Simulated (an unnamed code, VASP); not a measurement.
## One calculation of PtF2, two programs

```
Pt F
1.0
    -3.03948    3.03948    2.70845
     3.03948   -3.03948    2.70845
     3.03948    3.03948   -2.70845
Pt F
2 4
Direct
  0.75000 0.75000 0.00000
  0.25000 0.25000 0.00000
  0.67397 0.17397 0.84795
  0.32603 0.82603 0.15205
  0.82603 0.67397 0.50000
  0.17397 0.32603 0.50000
```

Change from the starting cell: species swapped into the Zr2Ir type (I4/mcm, No. 140).

Alike in both runs: task single point; functional PBE; k mesh 4 × 4 × 4; occupations gaussian, width 0.1 eV; collinear spin.

|  | VASP | unnamed code |
| --- | --- | --- |
| version | VASP 6.6.1 | unnamed code |
| potentials or method | VASP PAW PBE potentials, release 64 (Pt, F) | scalar-relativistic, plane waves, PAW |
| plane-wave cutoff (eV) | 600 | 420 |
| valence electrons in the cell | 48 | 64 |

VASP gave:

- gap on the k mesh at the Fermi level (eV): none
- pressure (GPa): -14.6
- traceless stress, the component that is largest in VASP (GPa): 2.10
- rms of the force components (eV/Å): 0.377
- net moment per atom (μB): 0.63
- size of the moment on the site where the two differ most (μB): 1.38

Question: Estimate the unnamed code's values.

Answer: gap on the k mesh at the Fermi level (eV): none; pressure (GPa): -14.3; traceless stress, the component that is largest in VASP (GPa): 2.02; rms of the force components (eV/Å): 0.377; net moment per atom (μB): 0.63; size of the moment on the site where the two differ most (μB): 1.32.

Site moments also hang on the region over which each program counts them. Atom by atom the forces differ by 0.001 eV/Å (rms over components). A gap of «none» marks a metal or a gap that the smearing closes. VASP's potentials hold 48 valence electrons a cell and the unnamed code's 64, so a difference there can come from the potentials and not from the codes.

The k mesh is coarse, so the values compare programs but aren't converged. Spin-orbit coupling is off throughout.

Run times:

- unnamed code: 16 s of wall time on 1 thread of an Arm Neoverse N1, started by `dft run input.yaml --threads 1 --pin off --max-ram 2048MiB --backend cpu --events-out ev --progress --plain --runs-dir out`.

Each time is that of a single run on a host shared with other jobs, which can slow it. A run may also have computed things that aren't shown. The unnamed code was a development build. These times show the scale of the cost.
